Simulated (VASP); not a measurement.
# B3As4 (Im-3m) in VASP: single point with PBE

Aim: the single point of B3As4 with PBE.

All numbers are computed with VASP 6.6.1; they aren't measurements. Logs are shortened: lines on timing, memory, paths and dates and some standing lists are left out, and cuts for length are marked.

## Step 1: The cell of the first run

Symmetry: Im-3m, No. 229, cubic system. Conventional cell: a = 5.814 Å, b = 5.814 Å, c = 5.814 Å, α = 90.00°, β = 90.00°, γ = 90.00°. B (site symmetry 4/mmm) has 8 As at 2.52 Å and 4 B at 2.91 Å within 3.3 Å. As (site symmetry -3m) has 6 B at 2.52 Å and 6 As at 2.91 Å within 3.3 Å.

The cell was generated, and may not be a known phase.

## Step 2: Single point, PBE

Contents of INCAR:

```
SYSTEM = B3As4
PREC = Accurate ; ENCUT = 500
EDIFF = 1E-6 ; ISMEAR = 0
SIGMA = 0.2 ; LREAL = .False.
LASPH = .True. ; NELM = 120
ALGO = Normal ; ISIF = 2
LWAVE = .False. ; LCHARG = .False.
GGA = PE ; NBANDS = 24
GGA_COMPAT = .False.
```

Contents of KPOINTS:

```
Automatic mesh
0
Gamma
  4 4 4
  0 0 0
```

Contents of POSCAR:

```
B3As4
1.0
   -2.9069266851      2.9069266851      2.9069266851
    2.9069266851     -2.9069266851      2.9069266851
    2.9069266851      2.9069266851     -2.9069266851
B As
3 4
Direct
    0.0000000000      0.5000000000      0.5000000000
    0.5000000000      0.0000000000      0.5000000000
    0.5000000000      0.5000000000      0.0000000000
    0.5000000000      0.5000000000      0.5000000000
    0.0000000000      0.0000000000      0.5000000000
    0.0000000000      0.5000000000      0.0000000000
    0.5000000000      0.0000000000      0.0000000000
```

Potentials or basis: VASP PAW PBE potentials, release 64 (B, As).

Started as:

```console
cat potpaw_PBE.64/B/POTCAR potpaw_PBE.64/As/POTCAR > POTCAR
mpirun -np 1 vasp_std > vasp.out
```

OUTCAR:

```text
SYSTEM = B3As4
   PREC = Accurate
   ENCUT = 500
   EDIFF = 1E-6
   ISMEAR = 0
   LREAL = .False.
   LASPH = .True.
   NELM = 120
   ISIF = 2
   GGA = PE

 ion  position               nearest neighbor table
   1  0.000  0.500  0.500-   4 2.52   5 2.52   6 2.52   7 2.52   6 2.52   5 2.52   4 2.52   7 2.52

   2  0.500  0.000  0.500-   4 2.52   5 2.52   6 2.52   7 2.52   7 2.52   4 2.52   5 2.52   6 2.52

   3  0.500  0.500  0.000-   4 2.52   5 2.52   6 2.52   7 2.52   4 2.52   7 2.52   6 2.52   5 2.52

   4  0.500  0.500  0.500-   1 2.52   2 2.52   3 2.52   3 2.52   2 2.52   1 2.52   5 2.91   6 2.91
                             7 2.91   7 2.91   6 2.91   5 2.91
   5  0.000  0.000  0.500-   1 2.52   2 2.52   3 2.52   1 2.52   2 2.52   3 2.52   4 2.91   6 2.91
                             6 2.91   7 2.91   4 2.91   7 2.91
   6  0.000  0.500  0.000-   1 2.52   2 2.52   3 2.52   1 2.52   3 2.52   2 2.52   4 2.91   5 2.91
                             5 2.91   4 2.91   7 2.91   7 2.91
   7  0.500  0.000  0.000-   1 2.52   2 2.52   3 2.52   2 2.52   3 2.52   1 2.52   4 2.91   5 2.91
                             4 2.91   5 2.91   6 2.91   6 2.91

  LATTYP: Found a body centered cubic cell.
 ALAT       =     5.8138533702

  Lattice vectors:

 A1 = (  -2.9069266851,   2.9069266851,   2.9069266851)
 A2 = (   2.9069266851,  -2.9069266851,   2.9069266851)
 A3 = (   2.9069266851,   2.9069266851,  -2.9069266851)

Analysis of symmetry for initial positions (statically):
=====================================================================
 Subroutine PRICEL returns:
 Original cell was already a primitive cell.

 Routine SETGRP: Setting up the symmetry group for a
 body centered cubic supercell.

 Subroutine GETGRP returns: Found 48 space group operations
 (whereof 48 operations were pure point group operations)
 out of a pool of 48 trial point group operations.

The static configuration has the point symmetry O_h .

Analysis of symmetry for dynamics (positions and initial velocities):
=====================================================================
 Subroutine PRICEL returns:
 Original cell was already a primitive cell.

 Routine SETGRP: Setting up the symmetry group for a
 body centered cubic supercell.

 Subroutine GETGRP returns: Found 48 space group operations
 (whereof 48 operations were pure point group operations)
 out of a pool of 48 trial point group operations.

The dynamic configuration has the point symmetry O_h .

 Subroutine INISYM returns: Found 48 space group operations
 (whereof 48 operations are pure point group operations),
 and found     1 'primitive' translations

----------------------------------------------------------------------------------------

                                     Primitive cell

  volume of cell :      98.2567

  direct lattice vectors                    reciprocal lattice vectors
    -2.906926685  2.906926685  2.906926685     0.000000000  0.172002962  0.172002962
     2.906926685 -2.906926685  2.906926685     0.172002962  0.000000000  0.172002962
     2.906926685  2.906926685 -2.906926685     0.172002962  0.172002962  0.000000000

  length of vectors
     5.034944712  5.034944712  5.034944712     0.243248922  0.243248922  0.243248922

  position of ions in fractional coordinates (direct lattice)
     0.000000000  0.500000000  0.500000000
     0.500000000  0.000000000  0.500000000
     0.500000000  0.500000000  0.000000000
     0.500000000  0.500000000  0.500000000
     0.000000000  0.000000000  0.500000000
     0.000000000  0.500000000  0.000000000
     0.500000000  0.000000000  0.000000000

  ion indices of the primitive-cell ions
   primitive index   ion index
                 1           1
                 2           2
                 3           3
                 4           4
                 5           5
                 6           6
                 7           7

----------------------------------------------------------------------------------------

 KPOINTS: Automatic mesh

Automatic generation of k-mesh.
 Grid dimensions read from file:
 generate k-points for:    4    4    4

 Generating k-lattice:

  Cartesian coordinates                     Fractional coordinates (reciprocal lattice)
     0.000000000  0.043000740  0.043000740     0.250000000  0.000000000  0.000000000
     0.043000740  0.000000000  0.043000740     0.000000000  0.250000000  0.000000000
     0.043000740  0.043000740  0.000000000     0.000000000  0.000000000  0.250000000

  Length of vectors
     0.060812230  0.060812230  0.060812230

  Shift w.r.t. Gamma in fractional coordinates (k-lattice)
     0.000000000  0.000000000  0.000000000

 Subroutine IBZKPT returns following result:
 ===========================================

 Found      8 irreducible k-points:

 Following reciprocal coordinates:
            Coordinates               Weight
  0.000000  0.000000  0.000000      1.000000
  0.250000  0.000000  0.000000     12.000000
  0.500000  0.000000  0.000000      6.000000
  0.250000  0.250000  0.000000     24.000000
  0.250000  0.250000  0.250000      2.000000
 -0.250000  0.250000  0.250000      6.000000
  0.500000  0.500000  0.250000     12.000000
  0.500000  0.500000  0.500000      1.000000
   k-points           NKPTS =      8   k-points in BZ     NKDIM =      8   number of bands    NBANDS=     24
   number of dos      NEDOS =    301   number of ions     NIONS =      7
   total plane-waves  NPLWV =  64000
   dimension x,y,z NGX =    40 NGY =   40 NGZ =   40
   dimension x,y,z NGXF=    80 NGYF=   80 NGZF=   80
   ions per type =               3   4
   NGX,Y,Z   is equivalent  to a cutoff of  13.21, 13.21, 13.21 a.u.
   NGXF,Y,Z  is equivalent  to a cutoff of  26.41, 26.41, 26.41 a.u.
 SYSTEM =  B3As4
   PREC   = accura    normal or accurate (medium, high low for compatibility)
   ISTART =      0    job   : 0-new  1-cont  2-samecut
   ICHARG =      2    charge: 1-file 2-atom 10-const
   ISPIN  =      1    spin polarized calculation?
   LNONCOLLINEAR =      F non collinear calculations
   LSORBIT =      F    spin-orbit coupling
   LASPH  =      T    aspherical Exc in radial PAW
   ENCUT  =  500.0 eV  36.75 Ry    6.06 a.u.   9.18  9.18  9.18*2*pi/ulx,y,z
   NELM   =    120;   NELMIN=  2; NELMDL= -5     # of ELM steps
   EDIFF  = 0.1E-05   stopping-criterion for ELM
   LREAL  =      F    real-space projection
   EDIFFG = 0.1E-04   stopping-criterion for IOM
   NSW    =      0    number of steps for IOM
   IBRION =     -1    ionic relax: 0-MD 1-quasi-New 2-CG
   NFREE  =      0    steps in history (QN), initial steepest desc. (CG)
   ISIF   =      2    stress and relaxation
   ISYM   =      2    0-nonsym 1-usesym 2-fastsym
   POTIM  = 0.5000    time-step for ionic-motion
   TEBEG  =    0.0;   TEEND  =   0.0 temperature during run
   PSTRESS=    0.0 pullay stress
   NELECT =      29.0000    total number of electrons
   NUPDOWN=      -1.0000    fix difference up-down
   EMIN   =  10.00;   EMAX   =-10.00  energy-range for DOS
   EFERMI =   0.00;   METHOD = LEGACY
   ISMEAR =     0;   SIGMA  =   0.20  broadening in eV -4-tet -1-fermi 0-gaus
   EFERMI_NEDOS =   21; number of points for ismear=-14 and -15
   IALGO  =     38    algorithm
   IMIX   =      4    mixing-type and parameters
     AMIX     =   0.40;   BMIX     =  1.00
     AMIX_MAG =   1.60;   BMIX_MAG =  1.00
  volume/ion in A,a.u.               =      14.04        94.72
  Fermi-wavevector in a.u.,A,eV,Ry     =   1.089984  2.059771 16.164605  1.188065
  Thomas-Fermi vector in A             =   2.226199
   LORBIT       =      0    0 simple, 1 ext, 2 COOP (PROOUT), +10 PAW based schemes
   GGA     = PE    functional components
   LHFCALC =     F    Hartree Fock is set to
   AEXX    =    0.0000 exact exchange contribution
   IVDW    =     0    specifies the selected vdW correction
   LEPSILON=     F    determine dielectric tensor
   LRPA    =     F    only Hartree local field effects (RPA)
 non-spin polarized calculation
 Gauss-broadening in eV      SIGMA  =   0.20
  energy-cutoff  :      500.00
  volume of cell :       98.26
 maximum number of plane-waves:      2515
 NGX is ok and might be reduce to    40

 number of electron      29.0000004 magnetization

 Free energy of the ion-electron system (eV)
  ---------------------------------------------------
  ext. energy  EPLUGINS =         0.00000000
  ---------------------------------------------------
  free energy    TOTEN  =       -29.66028982 eV

  energy without entropy =      -29.59556023  energy(sigma->0) =      -29.62792503

 E-fermi :   6.6723     XC(G=0): -11.0495

 val. band max:        6.6396104360   @ k =   0.0000   0.0000   0.0000
 cond. band min:       6.6835067400   @ k =   0.5000   0.5000   0.2500
 fundamental gap:      0.0438963040
 Fermi energy:         6.6722624142

 k-point     1 :       0.0000    0.0000    0.0000
  band No.  band energies     occupation
      1      -8.8747      2.00000
      2      -3.0254      2.00000
      3      -3.0254      2.00000
      4      -3.0254      2.00000
      5      -0.2880      2.00000
      6      -0.2880      2.00000
[... 16 lines left out ...]
     23      12.4061      0.00000
     24      12.7899      0.00000

 k-point     2 :       0.2500    0.0000    0.0000
  band No.  band energies     occupation
      1      -8.3823      2.00000
      2      -4.6864      2.00000
      3      -3.7113      2.00000
      4      -3.4845      2.00000
      5      -0.8623      2.00000
      6      -0.6107      2.00000
[... 16 lines left out ...]
     23      12.4108      0.00000
     24      12.9171      0.00000
[... 133 lines left out ...]
     23      10.2951      0.00000
     24      10.7403      0.00000

 k-point     8 :       0.5000    0.5000    0.5000
  band No.  band energies     occupation
      1      -5.9618      2.00000
      2      -5.9618      2.00000
      3      -5.9618      2.00000
      4      -3.5162      2.00000
      5      -3.5162      2.00000
      6      -1.1070      2.00000
[... 16 lines left out ...]
     23      10.1368      0.00000
     24      10.5506      0.00000

------------------------ aborting loop because EDIFF is reached ----------------------------------------

  FORCE on cell =-STRESS in cart. coord.  units (eV):
  Direction    XX          YY          ZZ          XY          YZ          ZX
  --------------------------------------------------------------------------------------
  -------------------------------------------------------------------------------------
  Total       -0.0540132     -0.0540132     -0.0540132      0.0000000     -0.0000000     -0.0000000
  in kB       -0.8807419     -0.8807419     -0.8807419      0.0000000     -0.0000000     -0.0000000
  external PRESSURE =      -0.8807419 kB  Pullay stress =       0.0000000 kB

 VOLUME and BASIS-vectors are now :
 -----------------------------------------------------------------------------
  energy-cutoff  :      500.00
  volume of cell :       98.26
      direct lattice vectors                 reciprocal lattice vectors
    -2.906926685  2.906926685  2.906926685     0.000000000  0.172002962  0.172002962
     2.906926685 -2.906926685  2.906926685     0.172002962  0.000000000  0.172002962
     2.906926685  2.906926685 -2.906926685     0.172002962  0.172002962  0.000000000

 POSITION                                       TOTAL-FORCE (eV/Angst)
 -----------------------------------------------------------------------------------
      2.90693      0.00000      0.00000         0.000000     -0.000000     -0.000000
      0.00000      2.90693      0.00000        -0.000000      0.000000     -0.000000
      0.00000      0.00000      2.90693        -0.000000     -0.000000     -0.000000
      1.45346      1.45346      1.45346        -0.000000      0.000000      0.000000
      1.45346      1.45346     -1.45346         0.000000      0.000000     -0.000000
      1.45346     -1.45346      1.45346         0.000000     -0.000000      0.000000
     -1.45346      1.45346      1.45346        -0.000000      0.000000     -0.000000
 -----------------------------------------------------------------------------------
    total drift:                                0.000000     -0.000000      0.000000

  FREE ENERGIE OF THE ION-ELECTRON SYSTEM (eV)
  ---------------------------------------------------
  free  energy   TOTEN  =       -29.6602898229 eV

  energy  without entropy=      -29.5955602290  energy(sigma->0) =      -29.62792503
```

Run time: 26 s. Hardware: 1 thread of Intel Xeon (Emerald Rapids), shared host; peak memory 0.24 GiB.

What came out:

- Free energy: -29.6603 eV
- Pressure: -0.1 GPa
- Band gap on the k mesh: zero (an odd number of electrons rules out a gap without spin polarisation)

Caveat: the k points lie up to 0.38 Å⁻¹ apart, too coarse for converged energies and pressures of a metal; an odd number of electrons without spin polarisation forces a metal; a magnetic or distorted state may lie lower.

The gap in the log of VASP goes by the Fermi energy; the results here count the filled bands.